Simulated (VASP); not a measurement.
# PaCoSi (P-6m2) in VASP: a series of runs

Runs on PaCoSi. Level: PBEsol. Tasks: single point.

All numbers are computed with VASP 6.6.1; they aren't measurements. Logs are shortened: lines on timing, memory, paths and dates and some standing lists are left out, and cuts for length are marked.

**1. The cell of the first run**

Symmetry: P-6m2, No. 187, hexagonal system. The conventional cell has a = 3.950 Å, b = 3.950 Å, c = 4.254 Å, α = 90.00°, β = 90.00°, γ = 120.00°. Within 4.3 Å of Pa (site symmetry -6m2) lie 6 Co at 3.12 Å and 6 Si at 3.12 Å and 8 Pa at 3.95 to 4.25 Å. Co (site symmetry -6m2) has 3 Si at 2.28 Å and 6 Pa at 3.12 Å within 3.2 Å. Within 3.2 Å of Si (site symmetry -6m2) lie 3 Co at 2.28 Å and 6 Pa at 3.12 Å.

**2. Single point, PBEsol, collinear spin, ferromagnetic start**

Input file INCAR:

```
PREC = Accurate
ENCUT = 520
EDIFF = 1E-6
ISMEAR = 0
SIGMA = 0.05
LREAL = F
LASPH = T
NELM = 150
ALGO = Normal
ISIF = 2
LWAVE = F
LCHARG = T
ISPIN = 2
MAGMOM = 2 1.5 0
LORBIT = 11
LMAXMIX = 6
GGA = PS
LELF = T
LVHAR = T
NBANDS = 24
```

Input file KPOINTS:

```
Automatic mesh
0
Gamma
  6 6 4
```

Input file POSCAR:

```
PaCoSi
1.0
    3.9499205987      0.0000000000      0.0000000000
   -1.9749602993      3.4207315814      0.0000000000
    0.0000000000      0.0000000000      4.2538946426
Pa Co Si
1 1 1
Direct
    0.0000000000      0.0000000000      0.0000000000
    0.6666666667      0.3333333333      0.5000000000
    0.3333333333      0.6666666667      0.5000000000
```

Potentials or basis: VASP PAW PBE potentials, release 64 (Pa, Co, Si).

Command:

```bash
cat potpaw_PBE.64/Pa/POTCAR potpaw_PBE.64/Co/POTCAR potpaw_PBE.64/Si/POTCAR > POTCAR
mpirun -np 1 vasp_std > vasp.out
```

OUTCAR:

```text
PREC = Accurate
   ENCUT = 520
   EDIFF = 1E-6
   ISMEAR = 0
   LREAL = F
   LASPH = T
   NELM = 150
   ISIF = 2
   ISPIN = 2
   LORBIT = 11
   GGA = PS

 ion  position               nearest neighbor table
   1  0.000  0.000  0.000-   2 3.12   3 3.12   2 3.12   3 3.12   3 3.12   3 3.12   2 3.12   2 3.12
                             2 3.12   2 3.12   3 3.12   3 3.12
   2  0.667  0.333  0.500-   3 2.28   3 2.28   3 2.28   1 3.12   1 3.12   1 3.12   1 3.12   1 3.12
                             1 3.12
   3  0.333  0.667  0.500-   2 2.28   2 2.28   2 2.28   1 3.12   1 3.12   1 3.12   1 3.12   1 3.12
                             1 3.12

  LATTYP: Found a hexagonal cell.
 ALAT       =     3.9499205987
 C/A-ratio  =     1.0769570011

  Lattice vectors:

 A1 = (   3.9499205987,   0.0000000000,   0.0000000000)
 A2 = (  -1.9749602993,   3.4207315814,   0.0000000000)
 A3 = (   0.0000000000,   0.0000000000,   4.2538946426)

Analysis of symmetry for initial positions (statically):
=====================================================================
 Subroutine PRICEL returns:
 Original cell was already a primitive cell.

 Routine SETGRP: Setting up the symmetry group for a
 hexagonal supercell.

 Subroutine GETGRP returns: Found 12 space group operations
 (whereof 12 operations were pure point group operations)
 out of a pool of 24 trial point group operations.

The static configuration has the point symmetry D_3h.

Analysis of symmetry for dynamics (positions and initial velocities):
=====================================================================
 Subroutine PRICEL returns:
 Original cell was already a primitive cell.

 Routine SETGRP: Setting up the symmetry group for a
 hexagonal supercell.

 Subroutine GETGRP returns: Found 12 space group operations
 (whereof 12 operations were pure point group operations)
 out of a pool of 24 trial point group operations.

The dynamic configuration has the point symmetry D_3h.

Analysis of structural, dynamic, and magnetic symmetry:
=====================================================================
 Subroutine PRICEL returns:
 Original cell was already a primitive cell.

 Routine SETGRP: Setting up the symmetry group for a
 hexagonal supercell.

 Subroutine GETGRP returns: Found 12 space group operations
 (whereof 12 operations were pure point group operations)
 out of a pool of 24 trial point group operations.

The overall configuration has the point symmetry D_3h.

 Subroutine INISYM returns: Found 12 space group operations
 (whereof 12 operations are pure point group operations),
 and found     1 'primitive' translations

----------------------------------------------------------------------------------------

                                     Primitive cell

  volume of cell :      57.4770

  direct lattice vectors                    reciprocal lattice vectors
     3.949920599  0.000000000  0.000000000     0.253169646  0.146167563  0.000000000
    -1.974960299  3.420731581  0.000000000     0.000000000  0.292335127  0.000000000
     0.000000000  0.000000000  4.253894643     0.000000000  0.000000000  0.235078695

  length of vectors
     3.949920599  3.949920599  4.253894643     0.292335127  0.292335127  0.235078695

  position of ions in fractional coordinates (direct lattice)
     0.000000000  0.000000000  0.000000000
     0.666666667  0.333333333  0.500000000
     0.333333333  0.666666667  0.500000000

  ion indices of the primitive-cell ions
   primitive index   ion index
                 1           1
                 2           2
                 3           3

----------------------------------------------------------------------------------------

 KPOINTS: Automatic mesh

Automatic generation of k-mesh.
 Grid dimensions read from file:
 generate k-points for:    6    6    4

 Generating k-lattice:

  Cartesian coordinates                     Fractional coordinates (reciprocal lattice)
     0.042194941  0.024361261  0.000000000     0.166666667  0.000000000  0.000000000
     0.000000000  0.048722521  0.000000000     0.000000000  0.166666667  0.000000000
     0.000000000  0.000000000  0.058769674     0.000000000  0.000000000  0.250000000

  Length of vectors
     0.048722521  0.048722521  0.058769674

  Shift w.r.t. Gamma in fractional coordinates (k-lattice)
     0.000000000  0.000000000  0.000000000

 Subroutine IBZKPT returns following result:
 ===========================================

 Found     21 irreducible k-points:

 Following reciprocal coordinates:
            Coordinates               Weight
  0.000000  0.000000  0.000000      1.000000
  0.166667  0.000000  0.000000      6.000000
  0.333333  0.000000  0.000000      6.000000
  0.500000  0.000000  0.000000      3.000000
  0.166667  0.166667  0.000000      6.000000
  0.333333  0.166667  0.000000     12.000000
[... 13 lines left out ...]
  0.333333  0.166667  0.500000     12.000000
  0.333333  0.333333  0.500000      2.000000
   k-points           NKPTS =     21   k-points in BZ     NKDIM =     21   number of bands    NBANDS=     24
   number of dos      NEDOS =    301   number of ions     NIONS =      3
   total plane-waves  NPLWV =  28800
   dimension x,y,z NGX =    30 NGY =   30 NGZ =   32
   dimension x,y,z NGXF=    60 NGYF=   60 NGZF=   64
   ions per type =               1   1   1
   NGX,Y,Z   is equivalent  to a cutoff of  12.63, 12.63, 12.51 a.u.
   NGXF,Y,Z  is equivalent  to a cutoff of  25.25, 25.25, 25.01 a.u.
 SYSTEM =  unknown system
   PREC   = accura    normal or accurate (medium, high low for compatibility)
   ISTART =      0    job   : 0-new  1-cont  2-samecut
   ICHARG =      2    charge: 1-file 2-atom 10-const
   ISPIN  =      2    spin polarized calculation?
   LNONCOLLINEAR =      F non collinear calculations
   LSORBIT =      F    spin-orbit coupling
   LASPH  =      T    aspherical Exc in radial PAW
   ENCUT  =  520.0 eV  38.22 Ry    6.18 a.u.   7.34  7.34  7.91*2*pi/ulx,y,z
   NELM   =    150;   NELMIN=  2; NELMDL= -5     # of ELM steps
   EDIFF  = 0.1E-05   stopping-criterion for ELM
   LREAL  =      F    real-space projection
   EDIFFG = 0.1E-04   stopping-criterion for IOM
   NSW    =      0    number of steps for IOM
   IBRION =     -1    ionic relax: 0-MD 1-quasi-New 2-CG
   NFREE  =      0    steps in history (QN), initial steepest desc. (CG)
   ISIF   =      2    stress and relaxation
   ISYM   =      2    0-nonsym 1-usesym 2-fastsym
   POTIM  = 0.5000    time-step for ionic-motion
   TEBEG  =    0.0;   TEEND  =   0.0 temperature during run
   PSTRESS=    0.0 pullay stress
   NELECT =      26.0000    total number of electrons
   NUPDOWN=      -1.0000    fix difference up-down
   EMIN   =  10.00;   EMAX   =-10.00  energy-range for DOS
[... 5 lines left out ...]
     AMIX     =   0.40;   BMIX     =  1.00
     AMIX_MAG =   1.60;   BMIX_MAG =  1.00
  volume/ion in A,a.u.               =      19.16       129.29
  Fermi-wavevector in a.u.,A,eV,Ry     =   1.256709  2.374835 21.487905  1.579316
  Thomas-Fermi vector in A             =   2.390403
   LORBIT       =     11    0 simple, 1 ext, 2 COOP (PROOUT), +10 PAW based schemes
   GGA     = PS    functional components
   LHFCALC =     F    Hartree Fock is set to
   AEXX    =    0.0000 exact exchange contribution
   IVDW    =     0    specifies the selected vdW correction
   LEPSILON=     F    determine dielectric tensor
   LRPA    =     F    only Hartree local field effects (RPA)
 spin polarized calculation
 Gauss-broadening in eV      SIGMA  =   0.05
  energy-cutoff  :      520.00
  volume of cell :       57.48
 maximum number of plane-waves:      1570
 NGX is ok and might be reduce to    30
   NGX = 15   NGY = 15   NGZ = 15

 number of electron      26.0000004 magnetization       0.0065285

 number of electron      26.0000004 magnetization      -0.0015524

 Free energy of the ion-electron system (eV)
  ---------------------------------------------------
  ext. energy  EPLUGINS =         0.00000000
  ---------------------------------------------------
  free energy    TOTEN  =       -25.16689867 eV

  energy without entropy =      -25.16358833  energy(sigma->0) =      -25.16524350

 E-fermi :   9.3885     XC(G=0): -11.5347

 val. band max:        9.3581634896   @ k =   0.3333   0.1667   0.5000
 cond. band min:       9.4202947880   @ k =   0.0000   0.0000   0.5000
 fundamental gap:      0.0621312984
 Fermi energy:         9.3884739217

 spin component 1

 k-point     1 :       0.0000    0.0000    0.0000
  band No.  band energies     occupation
      1     -32.8829      1.00000
      2      -9.1848      1.00000
      3      -8.8933      1.00000
      4      -8.8933      1.00000
      5      -0.0526      1.00000
      6       6.4680      1.00000
[... 16 lines left out ...]
     23      13.0636      0.00000
     24      14.0113      0.00000
[... 516 lines left out ...]
      1     -32.8426      1.00000
      2      -9.3592      1.00000
      3      -9.3208      1.00000
      4      -9.3186      1.00000
      5       1.8918      1.00000
      6       4.8190      1.00000
[... 16 lines left out ...]
     23      14.5561      0.00000
     24      15.0885      0.00000
 Fermi energy:         9.3884739217

 spin component 2

 k-point     1 :       0.0000    0.0000    0.0000
  band No.  band energies     occupation
      1     -32.8838      1.00000
      2      -9.1857      1.00000
      3      -8.8943      1.00000
      4      -8.8943      1.00000
      5      -0.0528      1.00000
      6       6.4674      1.00000
[... 16 lines left out ...]
     23      13.0630      0.00000
     24      14.0107      0.00000
[... 517 lines left out ...]
      2      -9.3602      1.00000
      3      -9.3219      1.00000
      4      -9.3194      1.00000
      5       1.8918      1.00000
      6       4.8188      1.00000
[... 16 lines left out ...]
     23      14.5551      0.00000
     24      15.0881      0.00000

------------------------ aborting loop because EDIFF is reached ----------------------------------------

  FORCE on cell =-STRESS in cart. coord.  units (eV):
  Direction    XX          YY          ZZ          XY          YZ          ZX
  --------------------------------------------------------------------------------------
  -------------------------------------------------------------------------------------
  Total       -3.7107489     -3.7107489     -7.6449465     -0.0000000      0.0000000      0.0000000
  in kB     -103.4375096   -103.4375096   -213.1036744     -0.0000000      0.0000000      0.0000000
  external PRESSURE =    -139.9928978 kB  Pullay stress =       0.0000000 kB

 VOLUME and BASIS-vectors are now :
 -----------------------------------------------------------------------------
  energy-cutoff  :      520.00
  volume of cell :       57.48
      direct lattice vectors                 reciprocal lattice vectors
     3.949920599  0.000000000  0.000000000     0.253169646  0.146167563  0.000000000
    -1.974960299  3.420731581  0.000000000     0.000000000  0.292335127  0.000000000
     0.000000000  0.000000000  4.253894643     0.000000000  0.000000000  0.235078695

 POSITION                                       TOTAL-FORCE (eV/Angst)
 -----------------------------------------------------------------------------------
      0.00000      0.00000      0.00000         0.000000      0.000000      0.000000
      1.97496      1.14024      2.12695         0.000000      0.000000      0.000000
     -0.00000      2.28049      2.12695        -0.000000      0.000000      0.000000
 -----------------------------------------------------------------------------------
    total drift:                               -0.000002      0.000001      0.000000

  FREE ENERGIE OF THE ION-ELECTRON SYSTEM (eV)
  ---------------------------------------------------
  free  energy   TOTEN  =       -25.1668986695 eV

  energy  without entropy=      -25.1635883314  energy(sigma->0) =      -25.16524350

 total charge

# of ion       s       p       d       f       tot
--------------------------------------------------
    1        2.164   5.903   1.154   1.190  10.411
    2        0.506   0.492   7.392   0.000   8.390
    3        0.764   0.920   0.000   0.000   1.684
--------------------------------------------------
tot          3.434   7.315   8.547   1.190  20.486

 magnetization (x)

# of ion       s       p       d       f       tot
--------------------------------------------------
    1       -0.000  -0.000  -0.000  -0.001  -0.002
    2        0.000  -0.000   0.001   0.000   0.001
    3        0.000   0.000   0.000   0.000   0.000
--------------------------------------------------
tot         -0.000  -0.000   0.001  -0.001  -0.000
```

It took 99 s on 1 thread of Intel Xeon 6975P-C (Granite Rapids), shared host; peak memory 0.23 GiB.

What came out:

```yaml
Free_energy: -25.1669 eV
Pressure: -14.0 GPa
Band_gap_on_the_k_mesh: zero (filled and empty bands overlap)
Net_moment: 0.00 μB per cell
Valence_electrons_inside_the_program's_atomic_spheres: Pa 10.41; Co 8.39; Si 1.68
```

Stress tensor (GPa, compression positive):
```
-10.34   0.00   0.00
  0.00 -10.34   0.00
  0.00   0.00 -21.31
```

Caveat: the k points lie up to 0.37 Å⁻¹ apart; the moments typed at the start vanished in this run; the PAW data sets were made with another functional, which shifts forces and pressure a little; spin-orbit coupling is left out, which moves the levels of the heavy elements.

**3. Single point, PBEsol, collinear spin**

This run uses another cell than the first one, of 16.61 Å³/atom.

Input file INCAR:

```
PREC = Accurate ; ENCUT = 520
EDIFF = 1E-7 ; ISMEAR = 0
SIGMA = 0.05 ; LREAL = False
LASPH = True ; NELM = 150
ALGO = Normal ; ISIF = 2
LWAVE = False ; LCHARG = False
ISPIN = 2 ; MAGMOM = 0.05 0.05 0
LORBIT = 11 ; LMAXMIX = 6
GGA = PS ; NBANDS = 24
```

Input file KPOINTS:

```
regular mesh
0
Gamma
  10 10 10
```

Input file POSCAR:

```
PaCoSi
1.0
    4.0945062681      0.0000000000      0.0000000000
   -2.0472531341      3.5459464441      0.0000000000
    0.0000000000      0.0000000000      3.4328992265
Pa Co Si
1 1 1
Direct
    0.0000000000      0.0000000000      0.0000000000
    0.6666666667      0.3333333333      0.5000000000
    0.3333333333      0.6666666667      0.5000000000
```

Potentials or basis: VASP PAW PBE potentials, release 64 (Pa, Co, Si).

Command:

```bash
cat potpaw_PBE.64/Pa/POTCAR potpaw_PBE.64/Co/POTCAR potpaw_PBE.64/Si/POTCAR > POTCAR
mpirun -np 1 vasp_std > vasp.out
```

It took 3.1 min on 1 thread of Intel Xeon 6975P-C (Granite Rapids), shared host; peak memory 0.33 GiB.

Results (log left out):

```yaml
Free_energy: -25.8360 eV
Pressure: -0.9 GPa
Band_gap_on_the_k_mesh: zero (filled and empty bands overlap)
Net_moment: 0.00 μB per cell
Valence_electrons_inside_the_program's_atomic_spheres: Pa 10.82; Co 8.44; Si 1.72
```

Levels at points of the mesh, in eV from the Fermi level:
Spin up:
```csv
k point,band 10,band 11,band 12,band 13,band 14,band 15,band 16,band 17
"(0.00, 0.00, 0.00)",-1.63,-1.01,-0.65,-0.65,0.43,1.13,1.13,1.28
"(0.50, 0.00, 0.00)",-1.92,-1.69,-0.62,0.12,0.64,1.07,1.13,1.24
"(0.00, 0.00, 0.50)",-2.34,-0.83,-0.29,-0.29,0.23,1.23,1.51,1.51
"(0.50, 0.00, 0.50)",-1.51,-1.06,-0.74,-0.60,0.20,0.98,1.19,1.23
```
Spin down:
```tsv
k point	band 10	band 11	band 12	band 13	band 14	band 15	band 16	band 17
(0.00, 0.00, 0.00)	-1.63	-1.01	-0.65	-0.65	0.43	1.13	1.13	1.28
(0.50, 0.00, 0.00)	-1.92	-1.69	-0.62	0.12	0.64	1.07	1.13	1.24
(0.00, 0.00, 0.50)	-2.34	-0.83	-0.29	-0.29	0.23	1.23	1.51	1.51
(0.50, 0.00, 0.50)	-1.51	-1.06	-0.74	-0.60	0.20	0.98	1.19	1.23
```

Caveat: the PAW data sets were made with another functional, which shifts forces and pressure a little; spin-orbit coupling is left out, which moves the levels of the heavy elements.

The gap in the log of VASP goes by the Fermi energy; the results here count the filled bands.